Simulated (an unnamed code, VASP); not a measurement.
# One calculation of CsRe2, two programs

```
Cs Re
1.0
    -2.56420    2.56420    6.14091
     2.56420   -2.56420    6.14091
     2.56420    2.56420   -6.14091
Cs Re
2 4
Direct
  0.00000 0.00000 0.00000
  0.75000 0.25000 0.50000
  0.40817 0.40817 0.00000
  0.15817 0.65817 0.50000
  0.34183 0.84183 0.50000
  0.59183 0.59183 0.00000
```

Alike in both runs: functional PBE; k mesh 10 × 10 × 10; occupations gaussian, width 0.1 eV; no spin polarisation.

The unnamed code relaxed the structure, and its values are those at the end. VASP's run is a single point on that final structure, the one shown.

```csv
,VASP,unnamed code
version,VASP 6.6.1,unnamed code
potentials or method,"VASP PAW PBE potentials, release 64 (Cs_sv, Re_sv_GW)","scalar-relativistic, plane waves, PAW"
plane-wave cutoff (eV),560,420
valence electrons in the cell,78,78
```

```tsv
	VASP	unnamed code	unnamed code less VASP
gap on the k mesh at the Fermi level (eV)	none	none	-
pressure (GPa)	-0.2	0.0	+0.21
rms of the force components (eV/Å)	0.003	0.002	-0.0019
```

A gap of «none» marks a metal or a gap that the smearing closes. With one functional, cell and mesh, what is left measures potentials, basis and numerics.

Neither program's run includes spin-orbit coupling.

Run times:

- unnamed code: 77 s of wall time on 1 thread of an Intel Xeon Platinum 8488C (Sapphire Rapids), started by `dft run input.yaml --threads 1 --pin off --max-ram 2560MiB --backend cpu --events-out ev --progress --plain --runs-dir out`.

Each run was timed once on a shared host, so it is rough. The unnamed code's time covers its whole relaxation, of 2 steps. The unnamed code was a development build. These times show the scale of the cost.
